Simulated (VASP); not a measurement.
# WC (P-6m2) in VASP: notebook, part 2 of 2

VASP 6.6.1. The steps go on from the part before.

### 3 Relaxation of shape and atoms at fixed volume, LDA (10.33 Å³/atom)

This run uses another cell than the first one, of 10.33 Å³/atom.

File INCAR:

```
SYSTEM = WC
PREC     = Accurate       ! precision mode
ENCUT    = 600            ! plane-wave cutoff, eV
EDIFF    = 1E-7           ! SCF threshold, eV
ISMEAR   = 0              ! smearing method
SIGMA    = 0.05           ! smearing width, eV
LREAL    = .False.        ! projectors in reciprocal space
LASPH    = .True.         ! aspherical terms in the spheres
NELM     = 120            ! most SCF steps
ALGO     = Normal         ! electronic algorithm
ISIF     = 4              ! what is computed and relaxed
LWAVE    = .False.        ! write WAVECAR
LCHARG   = .False.        ! write CHGCAR
GGA      = CA             ! functional
IBRION   = 2              ! ionic algorithm
NSW      = 60             ! ionic steps
EDIFFG   = -0.01          ! ionic threshold
GGA_COMPAT= .False.      
NELMIN   = 4
```

File KPOINTS:

```
regular mesh
0
Gamma
  10 10 8
  0 0 0
```

File POSCAR:

```
WC
1.0
    2.9043902475      0.0000000000      0.0000000000
   -1.4521951238      2.5152757368      0.0000000000
    0.0000000000      0.0000000000      2.8282342379
W C
1 1
Direct
    0.0000000000      0.0000000000      0.0000000000
    0.6666666667      0.3333333333      0.5000000000
```

Potentials or basis: VASP PAW LDA potentials, release 64 (W_sv, C).

Started as:

```bash
$ cat potpaw_LDA.64/W_sv/POTCAR potpaw_LDA.64/C/POTCAR > POTCAR
$ mpirun -np 1 vasp_std > vasp.out
```

OUTCAR:

```text
SYSTEM = WC
   PREC = Accurate
   ENCUT = 600
   EDIFF = 1E-7
   ISMEAR = 0
   LREAL = .False.
   LASPH = .True.
   NELM = 120
   ISIF = 4
   GGA = CA
   IBRION = 2
   NSW = 60
   EDIFFG = -0.01
   NELMIN = 4

 ion  position               nearest neighbor table
   1  0.000  0.000  0.000-   2 2.19   2 2.19   2 2.19   2 2.19   2 2.19   2 2.19
   2  0.667  0.333  0.500-   1 2.19   1 2.19   1 2.19   1 2.19   1 2.19   1 2.19

  LATTYP: Found a hexagonal cell.
 ALAT       =     2.9043902475
 C/A-ratio  =     0.9737790024

  Lattice vectors:

 A1 = (   2.9043902475,   0.0000000000,   0.0000000000)
 A2 = (  -1.4521951238,   2.5152757368,   0.0000000000)
 A3 = (   0.0000000000,   0.0000000000,   2.8282342379)

Analysis of symmetry for initial positions (statically):
=====================================================================
 Subroutine PRICEL returns:
 Original cell was already a primitive cell.

 Routine SETGRP: Setting up the symmetry group for a
 hexagonal supercell.

 Subroutine GETGRP returns: Found 12 space group operations
 (whereof 12 operations were pure point group operations)
 out of a pool of 24 trial point group operations.
[... 235 lines left out ...]
--------------------------------------- Ionic step        3  -------------------------------------------

 number of electron      18.0000001 magnetization

 Free energy of the ion-electron system (eV)
  ---------------------------------------------------
  ext. energy  EPLUGINS =         0.00000000
  ---------------------------------------------------
  free energy    TOTEN  =       -24.70182705 eV

  energy without entropy =      -24.70152666  energy(sigma->0) =      -24.70167685

 E-fermi :  11.0860     XC(G=0): -14.0019

 val. band max:       11.0676435377   @ k =   0.4000   0.2000   0.0000
 cond. band min:      11.1251019239   @ k =   0.5000   0.0000   0.3750
 fundamental gap:      0.0574583862
 Fermi energy:        11.0860244916

 k-point     1 :       0.0000    0.0000    0.0000
  band No.  band energies     occupation
      1     -62.4796      2.00000
      2     -26.7211      2.00000
      3     -26.6184      2.00000
      4     -26.6184      2.00000
      5      -3.2659      2.00000
      6       6.7049      2.00000
      7       7.6708      2.00000
      8       7.6708      2.00000
      9      11.1969      0.00171
     10      14.2559      0.00000
     11      14.2559      0.00000
     12      16.6870      0.00000
     13      16.6870      0.00000
[... 354 lines left out ...]
  band No.  band energies     occupation
      1     -62.4127      2.00000
      2     -27.3928      2.00000
      3     -26.8480      2.00000
      4     -26.7169      2.00000
      5       0.2195      2.00000
      6       4.1721      2.00000
      7       6.7966      2.00000
      8       8.3925      2.00000
      9       9.6582      2.00000
     10      13.8195      0.00000
     11      15.1316      0.00000
     12      16.0732      0.00000
     13      18.0196      0.00000

 [... further k-points ...]

------------------------ aborting loop because EDIFF is reached ----------------------------------------

  FORCE on cell =-STRESS in cart. coord.  units (eV):
  Direction    XX          YY          ZZ          XY          YZ          ZX
  --------------------------------------------------------------------------------------
  -------------------------------------------------------------------------------------
  Total       -0.7191962     -0.7191962     -0.7196166      0.0000000      0.0000000     -0.0000000
  in kB      -55.7701778    -55.7701778    -55.8027750      0.0000000      0.0000000     -0.0000000
  external PRESSURE =     -55.7810436 kB  Pullay stress =       0.0000000 kB
[... 17 lines left out ...]
  FREE ENERGIE OF THE ION-ELECTRON SYSTEM (eV)
  ---------------------------------------------------
  free  energy   TOTEN  =       -24.7018270464 eV

  energy  without entropy=      -24.7015266582  energy(sigma->0) =      -24.70167685

 reached required accuracy - stopping structural energy minimisation
```

OSZICAR:

```text
N       E                     dE             d eps       ncg     rms          rms(c)
DAV:   1     0.117942629907E+03    0.11794E+03   -0.10780E+04  1820   0.170E+03
DAV:   2    -0.232586169909E+02   -0.14120E+03   -0.13717E+03  2040   0.407E+02
DAV:   3    -0.277547703875E+02   -0.44962E+01   -0.44562E+01  2233   0.652E+01
[... 21 lines left out ...]
DAV:   2    -0.247018805152E+02    0.15219E-03   -0.29998E-04  1905   0.173E-01    0.370E-02
DAV:   3    -0.247018277309E+02    0.52784E-04   -0.10839E-04  1935   0.958E-02    0.121E-02
DAV:   4    -0.247018271642E+02    0.56671E-06   -0.47100E-06  2005   0.213E-02    0.539E-03
DAV:   5    -0.247018270567E+02    0.10755E-06   -0.37490E-07  1895   0.592E-03    0.116E-03
DAV:   6    -0.247018270464E+02    0.10250E-07   -0.41758E-08   915   0.213E-03
   3 F= -.24701827E+02 E0= -.24701677E+02  d E =-.383826E-04
```

CONTCAR:

```text
WC
   1.00000000000000
     2.9054612794190078    0.0000000000004216    0.0000000000000000
    -1.4527306397591573    2.5162032776504657   -0.0000000000000000
    -0.0000000000000000   -0.0000000000000000    2.8261494943475909
  W               C
     1     1
Direct
     0.0000000000000000    0.0000000000000000    0.0000000000000000
     0.6666666667000030    0.3333333332999970    0.5000000000000000

  0.00000000E+00  0.00000000E+00  0.00000000E+00
  0.00000000E+00  0.00000000E+00  0.00000000E+00
```

It took 14 s on 1 thread of Intel Xeon 8481C, shared host; peak memory 0.15 GiB.

What came out:

```yaml
Free_energy: -24.7018 eV
Energy_gained_by_relaxing: 0.0 meV/atom
Ionic_steps: 3
Pressure_after_relaxing: -5.6 GPa
Band_gap_on_the_k_mesh: zero (bands 9 and 10 overlap by 1.20 eV)
```

Final structure:
```
W C
1.0
     2.90546    0.00000    0.00000
    -1.45273    2.51620    0.00000
     0.00000    0.00000    2.82615
W C
1 1
Direct
  0.00000 0.00000 0.00000
  0.66667 0.33333 0.50000
```

Caveat: spin-orbit coupling is left out, which moves the levels of the heavy elements.

### 4 Single point, revPBE+D4 (10.07 Å³/atom)

This run uses another cell than the first one, of 10.07 Å³/atom.

File INCAR:

```
PREC = Accurate
ENCUT = 600
EDIFF = 1E-6
ISMEAR = 0
SIGMA = 0.05
LREAL = False
LASPH = True
NELM = 120
ALGO = Normal
ISIF = 2
LWAVE = False
LCHARG = False
GGA = RE
IVDW = 13
NBANDS = 16
GGA_COMPAT = False
```

File KPOINTS:

```
regular mesh
0
Gamma
  10 10 8
```

File POSCAR:

```
WC
1.0
    2.8765055879      0.0000000000      0.0000000000
   -1.4382527939      2.4911269132      0.0000000000
    0.0000000000      0.0000000000      2.8108872897
W C
1 1
Direct
    0.0000000000      0.0000000000      0.0000000000
    0.6666666667      0.3333333333      0.5000000000
```

Potentials or basis: VASP PAW PBE potentials, release 64 (W_sv, C).

Started as:

```bash
$ cat potpaw_PBE.64/W_sv/POTCAR potpaw_PBE.64/C/POTCAR > POTCAR
$ mpirun -np 1 vasp_std > vasp.out
```

Wall time 33 s (1 thread of Intel Xeon 8481C, shared host); peak memory 0.16 GiB.

Results (log left out):

- Free energy: -23.1963 eV
- Pressure: 9.6 GPa
- Band gap on the k mesh: zero (bands 9 and 10 overlap by 1.27 eV)
- Dispersion energy per atom: -0.837 eV

Stress tensor (GPa, compression positive):
```
9.52 0.00 0.00
0.00 9.52 0.00
0.00 0.00 9.81
```

Levels at points of the mesh, in eV from the Fermi level:
```csv
k point,band 5,band 6,band 7,band 8,band 9,band 10,band 11,band 12,band 13,band 14
"(0.00, 0.00, 0.00)",-14.74,-4.51,-3.47,-3.47,0.06,3.36,3.36,5.78,5.78,6.55
"(0.50, 0.00, 0.00)",-11.30,-7.20,-3.78,-3.73,-0.50,2.42,4.72,5.10,7.03,9.85
"(0.00, 0.00, 0.50)",-10.56,-8.87,-2.10,-2.10,-0.63,-0.63,3.76,4.60,4.60,10.15
"(0.50, 0.00, 0.50)",-11.58,-6.67,-4.49,-4.30,0.32,4.63,5.52,6.88,9.51,10.57
```

Caveat: the cell stands under pressure; the PAW data sets were made with another functional, which shifts forces and pressure a little; spin-orbit coupling is left out, which moves the levels of the heavy elements.

### 5 Summary

```csv
task,level,potentials or basis,cell,gap on the mesh (eV),pressure (GPa)
relaxation of shape and atoms at fixed volume,PBEsol,"VASP PAW PBE potentials, release 64 (W_sv, C)","relaxed from a = 2.900, b = 2.900, c = 2.826 Å, angles 90.0, 90.0, 120.0°, 2 atoms",none,1.2
relaxation of shape and atoms at fixed volume,LDA,"VASP PAW LDA potentials, release 64 (W_sv, C)","relaxed from a = 2.904, b = 2.904, c = 2.828 Å, angles 90.0, 90.0, 120.0°, 2 atoms",none,-5.6
single point,revPBE+D4,"VASP PAW PBE potentials, release 64 (W_sv, C)","a = 2.877, b = 2.877, c = 2.811 Å, angles 90.0, 90.0, 120.0°, 2 atoms",none,9.6
```

Alike in all rows: no spin polarisation; k mesh 10 × 10 × 8; cutoff (eV) 600; smearing gaussian 0.05 eV.

Caveats: spin-orbit coupling is left out, which moves the levels of the heavy elements; the PAW data sets were made with another functional, which shifts forces and pressure a little (at least some runs); the cell stands under pressure (at least some runs).

Total energies depend on the potentials used, so only differences within one code and one set of settings carry meaning.

The gap in the log of VASP goes by the Fermi energy; the results here count the filled bands.